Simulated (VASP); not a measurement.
Ta5N, 6 atoms in the cell. It takes space group P4/mmm (No. 123, tetragonal). The conventional cell has a = 6.387 Å, b = 6.387 Å, c = 3.790 Å, α = 90.00°, β = 90.00°, γ = 90.00°. Ta (site symmetry m2m) has 3 Ta at 2.59 to 2.68 Å and 2 N at 3.28 Å within 3.4 Å. Ta (site symmetry 4/mmm) has 2 N at 1.90 Å within 2.5 Å. N (site symmetry 4/mmm) has 2 Ta at 1.90 Å within 2.5 Å. The cell was generated, and may not be a known phase.

- Program: VASP 6.6.1
- Task: relaxation of cell and atoms
- Functional: PBE
- Potentials or basis: VASP PAW PBE potentials, release 64 (Ta_pv, N)
- Cutoff: 600 eV
- k mesh: 6 × 6 × 10
- Occupations: gaussian, width 0.1 eV
- Spin: no spin polarisation
- Dipole correction: no
- Further INCAR settings: ALGO = Normal; EDIFF = 1e-07; IBRION = 2; EDIFFG = -0.01; NSW = 100; ISIF = 3

Potentials or basis: VASP PAW PBE potentials, release 64 (Ta_pv, N).

Run with:

```bash
$ cat potpaw_PBE.64/Ta_pv/POTCAR potpaw_PBE.64/N/POTCAR > POTCAR
$ mpirun -np 1 vasp_std > vasp.out
```

Hardware: 1 thread of AMD EPYC 9R45 96-Core Processor (Zen 5), on a shared host.

Q: How long does it take, and how much memory?

A: It took 14 min on 1 thread of AMD EPYC 9R45 96-Core Processor (Zen 5) (shared host), peak memory 0.48 GiB. Counts: scf iterations 57, k points 60, ion steps 6.
